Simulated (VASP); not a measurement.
# Os (Fm-3m) in VASP: further runs

The runs below take Os through single point, relaxation of cell and atoms, with LDA.

All numbers are computed with VASP 6.6.1; they aren't measurements. Logs are shortened: lines on timing, memory, paths and dates and some standing lists are left out, and cuts for length are marked.

### Step 1. The cell of the first run

Symmetry: Fm-3m, No. 225, cubic system. The conventional cell has a = 3.788 Å, b = 3.788 Å, c = 3.788 Å, α = 90.00°, β = 90.00°, γ = 90.00°. Os (site symmetry m-3m) has 12 Os at 2.68 Å within 3.5 Å.

This isn't the form of Os at room conditions, which is hcp.

### Step 2. Single point, LDA

Contents of INCAR:

```
SYSTEM = Os
PREC     = Accurate       ! precision mode
ENCUT    = 600            ! plane-wave cutoff, eV
EDIFF    = 1E-6           ! SCF threshold, eV
ISMEAR   = -1             ! smearing method
SIGMA    = 0.05           ! smearing width, eV
LREAL    = .FALSE.        ! projectors in reciprocal space
LASPH    = .TRUE.         ! aspherical terms in the spheres
NELM     = 120            ! most SCF steps
ALGO     = Normal         ! electronic algorithm
ISIF     = 2              ! what is computed and relaxed
LWAVE    = .FALSE.        ! write WAVECAR
LCHARG   = .TRUE.         ! write CHGCAR
GGA      = CA             ! functional
LELF     = .TRUE.         ! ELF
LVHAR    = .TRUE.       
NBANDS   = 10             ! bands
GGA_COMPAT= .FALSE.
```

Contents of KPOINTS:

```
regular mesh
0
G
  9 9 9
  0 0 0
```

Contents of POSCAR:

```
Os
1.0
    0.0000000000      1.8938049384      1.8938049384
    1.8938049384      0.0000000000      1.8938049384
    1.8938049384      1.8938049384      0.0000000000
Os
1
Direct
    0.0000000000      0.0000000000      0.0000000000
```

Potentials or basis: VASP PAW LDA potentials, release 64 (Os).

The run is started by

```
$ cat potpaw_LDA.64/Os/POTCAR > POTCAR
$ mpirun -np 1 vasp_std > vasp.out
```

OUTCAR:

```text
SYSTEM = Os
   PREC = Accurate
   ENCUT = 600
   EDIFF = 1E-6
   ISMEAR = -1
   LREAL = .FALSE.
   LASPH = .TRUE.
   NELM = 120
   ISIF = 2
   GGA = CA

 ion  position               nearest neighbor table
   1  0.000  0.000  0.000-

  LATTYP: Found a face centered cubic cell.
 ALAT       =     3.7876098768

  Lattice vectors:

 A1 = (   0.0000000000,   1.8938049384,   1.8938049384)
 A2 = (   1.8938049384,   0.0000000000,   1.8938049384)
 A3 = (   1.8938049384,   1.8938049384,   0.0000000000)

Analysis of symmetry for initial positions (statically):
=====================================================================
 Subroutine PRICEL returns:
 Original cell was already a primitive cell.

 Routine SETGRP: Setting up the symmetry group for a
 face centered cubic supercell.

 Subroutine GETGRP returns: Found 48 space group operations
 (whereof 48 operations were pure point group operations)
 out of a pool of 48 trial point group operations.

The static configuration has the point symmetry O_h .

Analysis of symmetry for dynamics (positions and initial velocities):
=====================================================================
 Subroutine PRICEL returns:
 Original cell was already a primitive cell.

 Routine SETGRP: Setting up the symmetry group for a
 face centered cubic supercell.

 Subroutine GETGRP returns: Found 48 space group operations
 (whereof 48 operations were pure point group operations)
 out of a pool of 48 trial point group operations.

The dynamic configuration has the point symmetry O_h .

 Subroutine INISYM returns: Found 48 space group operations
 (whereof 48 operations are pure point group operations),
 and found     1 'primitive' translations

----------------------------------------------------------------------------------------

                                     Primitive cell

  volume of cell :      13.5843

  direct lattice vectors                    reciprocal lattice vectors
     0.000000000  1.893804938  1.893804938    -0.264018743  0.264018743  0.264018743
     1.893804938  0.000000000  1.893804938     0.264018743 -0.264018743  0.264018743
     1.893804938  1.893804938  0.000000000     0.264018743  0.264018743 -0.264018743

  length of vectors
     2.678244628  2.678244628  2.678244628     0.457293878  0.457293878  0.457293878

  position of ions in fractional coordinates (direct lattice)
     0.000000000  0.000000000  0.000000000

  ion indices of the primitive-cell ions
   primitive index   ion index
                 1           1

----------------------------------------------------------------------------------------

 KPOINTS: regular mesh

Automatic generation of k-mesh.
 Grid dimensions read from file:
 generate k-points for:    9    9    9

 Generating k-lattice:

  Cartesian coordinates                     Fractional coordinates (reciprocal lattice)
    -0.029335416  0.029335416  0.029335416     0.111111111  0.000000000  0.000000000
     0.029335416 -0.029335416  0.029335416     0.000000000  0.111111111  0.000000000
     0.029335416  0.029335416 -0.029335416     0.000000000  0.000000000  0.111111111

  Length of vectors
     0.050810431  0.050810431  0.050810431

  Shift w.r.t. Gamma in fractional coordinates (k-lattice)
     0.000000000  0.000000000  0.000000000

 Subroutine IBZKPT returns following result:
 ===========================================

 Found     35 irreducible k-points:

 Following reciprocal coordinates:
            Coordinates               Weight
  0.000000  0.000000  0.000000      1.000000
  0.111111  0.000000  0.000000      8.000000
  0.222222  0.000000  0.000000      8.000000
  0.333333  0.000000  0.000000      8.000000
  0.444444  0.000000  0.000000      8.000000
  0.111111  0.111111  0.000000      6.000000
[... 16 lines left out ...]
 -0.333333  0.333333  0.000000     12.000000
  0.444444  0.444444  0.000000      6.000000
 [... further k-points ...]
   k-points           NKPTS =     35   k-points in BZ     NKDIM =     35   number of bands    NBANDS=     10
   number of dos      NEDOS =    301   number of ions     NIONS =      1
   total plane-waves  NPLWV =  13824
   dimension x,y,z NGX =    24 NGY =   24 NGZ =   24
   dimension x,y,z NGXF=    48 NGYF=   48 NGZF=   48
   ions per type =               1
   NGX,Y,Z   is equivalent  to a cutoff of  14.90, 14.90, 14.90 a.u.
   NGXF,Y,Z  is equivalent  to a cutoff of  29.79, 29.79, 29.79 a.u.
 SYSTEM =  Os
   PREC   = accura    normal or accurate (medium, high low for compatibility)
   ISTART =      0    job   : 0-new  1-cont  2-samecut
   ICHARG =      2    charge: 1-file 2-atom 10-const
   ISPIN  =      1    spin polarized calculation?
   LNONCOLLINEAR =      F non collinear calculations
   LSORBIT =      F    spin-orbit coupling
   LASPH  =      T    aspherical Exc in radial PAW
   ENCUT  =  600.0 eV  44.10 Ry    6.64 a.u.   5.35  5.35  5.35*2*pi/ulx,y,z
   NELM   =    120;   NELMIN=  2; NELMDL= -5     # of ELM steps
   EDIFF  = 0.1E-05   stopping-criterion for ELM
   LREAL  =      F    real-space projection
   EDIFFG = 0.1E-04   stopping-criterion for IOM
   NSW    =      0    number of steps for IOM
   IBRION =     -1    ionic relax: 0-MD 1-quasi-New 2-CG
   NFREE  =      0    steps in history (QN), initial steepest desc. (CG)
   ISIF   =      2    stress and relaxation
   ISYM   =      2    0-nonsym 1-usesym 2-fastsym
   POTIM  = 0.5000    time-step for ionic-motion
   TEBEG  =    0.0;   TEEND  =   0.0 temperature during run
   PSTRESS=    0.0 pullay stress
   NELECT =       8.0000    total number of electrons
   NUPDOWN=      -1.0000    fix difference up-down
   EMIN   =  10.00;   EMAX   =-10.00  energy-range for DOS
   EFERMI =   0.00;   METHOD = LEGACY
   ISMEAR =    -1;   SIGMA  =   0.05  broadening in eV -4-tet -1-fermi 0-gaus
   EFERMI_NEDOS =   21; number of points for ismear=-14 and -15
   IALGO  =     38    algorithm
   IMIX   =      4    mixing-type and parameters
     AMIX     =   0.40;   BMIX     =  1.00
     AMIX_MAG =   1.60;   BMIX_MAG =  1.00
  volume/ion in A,a.u.               =      13.58        91.67
  Fermi-wavevector in a.u.,A,eV,Ry     =   1.372228  2.593135 25.619899  1.883009
  Thomas-Fermi vector in A             =   2.497854
   LORBIT       =      0    0 simple, 1 ext, 2 COOP (PROOUT), +10 PAW based schemes
   GGA     = CA    functional components
   LHFCALC =     F    Hartree Fock is set to
   AEXX    =    0.0000 exact exchange contribution
   IVDW    =     0    specifies the selected vdW correction
   LEPSILON=     F    determine dielectric tensor
   LRPA    =     F    only Hartree local field effects (RPA)
 non-spin polarized calculation
  energy-cutoff  :      600.00
  volume of cell :       13.58
 maximum number of plane-waves:       465
 NGX is ok and might be reduce to    24

 number of electron       8.0000001 magnetization

 Free energy of the ion-electron system (eV)
  ---------------------------------------------------
  ext. energy  EPLUGINS =         0.00000000
  ---------------------------------------------------
  free energy    TOTEN  =       -12.52230210 eV

  energy without entropy =      -12.51841090  energy(sigma->0) =      -12.52035650

 E-fermi :   9.8979     XC(G=0): -14.3444

 val. band max:        9.8421068778   @ k =  -0.3333   0.4444   0.1111
 cond. band min:      10.0109424761   @ k =  -0.4444   0.3333   0.0000
 fundamental gap:      0.1688355983
 Fermi energy:         9.8978929619

 k-point     1 :       0.0000    0.0000    0.0000
  band No.  band energies     occupation
      1      -1.2872      2.00000
      2       6.5671      2.00000
      3       6.5671      2.00000
      4       6.5671      2.00000
      5       9.7843      1.81294
      6       9.7843      1.81294
      7      24.0179      0.00000
      8      29.9890      0.00000
      9      29.9890      0.00000
     10      29.9890      0.00000

 k-point     2 :       0.1111    0.0000    0.0000
  band No.  band energies     occupation
      1      -0.7032      2.00000
      2       6.2394      2.00000
      3       6.8182      2.00000
      4       6.8182      2.00000
      5       9.6161      1.99289
      6       9.6161      1.99289
      7      25.0757      0.00000
      8      27.8036      0.00000
      9      31.0407      0.00000
     10      31.0407      0.00000

 k-point     3 :       0.2222    0.0000    0.0000
  band No.  band energies     occupation
      1       0.7073      2.00000
      2       5.8584      2.00000
      3       7.1009      2.00000
      4       7.1009      2.00000
      5       9.7421      1.91504
      6       9.7421      1.91504
      7      24.6945      0.00000
      8      27.5019      0.00000
      9      33.8611      0.00000
     10      33.8611      0.00000

 k-point     4 :       0.3333    0.0000    0.0000
  band No.  band energies     occupation
      1       1.6966      2.00000
      2       6.7964      2.00000
      3       6.7964      2.00000
      4       6.8924      2.00000
      5      10.9046      0.00000
      6      10.9046      0.00000
      7      22.2273      0.00000
      8      26.1325      0.00000
      9      33.8188      0.00000
     10      33.8188      0.00000
[... 222 lines left out ...]
 k-point    22 :      -0.4444    0.3333    0.0000
  band No.  band energies     occupation
      1       2.8338      2.00000
      2       3.9006      2.00000
      3       7.7995      2.00000
      4      10.0109      0.18881
      5      12.3530      0.00000
      6      17.3719      0.00000
      7      18.2958      0.00000
      8      24.6220      0.00000
      9      26.1403      0.00000
     10      32.4514      0.00000

 k-point    23 :      -0.3333    0.3333    0.0000
  band No.  band energies     occupation
      1       3.5327      2.00000
      2       4.8667      2.00000
      3       6.5584      2.00000
      4       9.1927      2.00000
      5      11.1963      0.00000
      6      16.1305      0.00000
      7      21.6544      0.00000
      8      22.6505      0.00000
      9      29.2669      0.00000
     10      30.6360      0.00000

 k-point    24 :       0.4444    0.4444    0.0000
  band No.  band energies     occupation
      1       1.9415      2.00000
      2       2.6344      2.00000
      3      11.5402      0.00000
      4      12.1974      0.00000
      5      12.6314      0.00000
      6      12.6314      0.00000
      7      22.8573      0.00000
      8      22.8573      0.00000
      9      23.5371      0.00000
     10      32.4543      0.00000

 [... further k-points ...]

------------------------ aborting loop because EDIFF is reached ----------------------------------------

  FORCE on cell =-STRESS in cart. coord.  units (eV):
  Direction    XX          YY          ZZ          XY          YZ          ZX
  --------------------------------------------------------------------------------------
  -------------------------------------------------------------------------------------
  Total        0.5468739      0.5468739      0.5468739      0.0000000      0.0000000     -0.0000000
  in kB       64.5003490     64.5003490     64.5003490      0.0000000      0.0000000     -0.0000000
  external PRESSURE =      64.5003490 kB  Pullay stress =       0.0000000 kB

 VOLUME and BASIS-vectors are now :
 -----------------------------------------------------------------------------
  energy-cutoff  :      600.00
  volume of cell :       13.58
      direct lattice vectors                 reciprocal lattice vectors
     0.000000000  1.893804938  1.893804938    -0.264018743  0.264018743  0.264018743
     1.893804938  0.000000000  1.893804938     0.264018743 -0.264018743  0.264018743
     1.893804938  1.893804938  0.000000000     0.264018743  0.264018743 -0.264018743

 POSITION                                       TOTAL-FORCE (eV/Angst)
 -----------------------------------------------------------------------------------
      0.00000      0.00000      0.00000         0.000000      0.000000     -0.000000
 -----------------------------------------------------------------------------------
    total drift:                               -0.000000      0.000000     -0.000000

  FREE ENERGIE OF THE ION-ELECTRON SYSTEM (eV)
  ---------------------------------------------------
  free  energy   TOTEN  =       -12.5223021006 eV

  energy  without entropy=      -12.5184109020  energy(sigma->0) =      -12.52035650
```

Wall time 8.7 s (1 thread of Intel Xeon 8259CL, shared host); peak memory 0.13 GiB.

Results:

* Free energy: -12.5223 eV
* Pressure: 6.5 GPa
* Band gap on the k mesh: zero (bands 4 and 5 overlap by 3.76 eV)

Caveat: the cell stands under pressure; spin-orbit coupling is left out, which moves the levels of the heavy elements.

[end of part 1 of 2]

The gap in the log of VASP goes by the Fermi energy; the results here count the filled bands.